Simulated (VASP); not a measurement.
MnCuO2, 4 atoms in the cell. Symmetry: C2/m, No. 12, monoclinic system. The conventional cell has a = 5.530 Å, b = 2.884 Å, c = 5.898 Å, α = 90.00°, β = 104.60°, γ = 90.00°. Mn (site symmetry 2/m) has 6 O at 1.79 to 2.24 Å within 2.4 Å. Within 2.7 Å of Cu (site symmetry 2/m) lie 2 O at 2.04 Å. Within 2.4 Å of O (site symmetry m) lie 3 Mn at 1.79 to 2.24 Å and 1 Cu at 2.04 Å and 1 O at 2.12 Å. 

| Property | Result |
| --- | --- |
| Program | VASP 6.6.1 |
| Task | single point |
| Functional | LDA |
| Potentials or basis | VASP PAW LDA potentials, release 64 (Mn_pv, Cu, O) |
| Cutoff | 520 eV |
| k mesh | 7 × 7 × 4 |
| Occupations | gaussian, width 0.05 eV |
| Spin | collinear spin, ferromagnetic start |
| Starting moments | [5.0, 1.0, 0.0, 0.0] μB |
| Hubbard terms | Mn d U = 4.0 eV, J = 0.9 eV, Cu d U = 4.0 eV, J = 0.9 eV |
| Dipole correction | no |
| LDAUTYPE | 1 |
| Hund's J | 0.9 |
| Further INCAR settings | ALGO = Normal; EDIFF = 1e-06; NBANDS = 30 |

Potentials or basis: VASP PAW LDA potentials, release 64 (Mn_pv, Cu, O).

Launch:

```sh
$ cat potpaw_LDA.64/Mn_pv/POTCAR potpaw_LDA.64/Cu/POTCAR potpaw_LDA.64/O/POTCAR > POTCAR
$ mpirun -np 1 vasp_std > vasp.out
```

Hardware: 1 thread of Intel(R) Xeon(R) Platinum 8259CL CPU @ 2.50GHz (Skylake/Cascade Lake), on a shared host.

Problem. How long does it take, and how much memory?

Solution. Run time: 2.3 min on 1 thread of Intel(R) Xeon(R) Platinum 8259CL CPU @ 2.50GHz (Skylake/Cascade Lake), on a shared host, peak memory 0.24 GiB. Counts: scf iterations 15, k points 60.
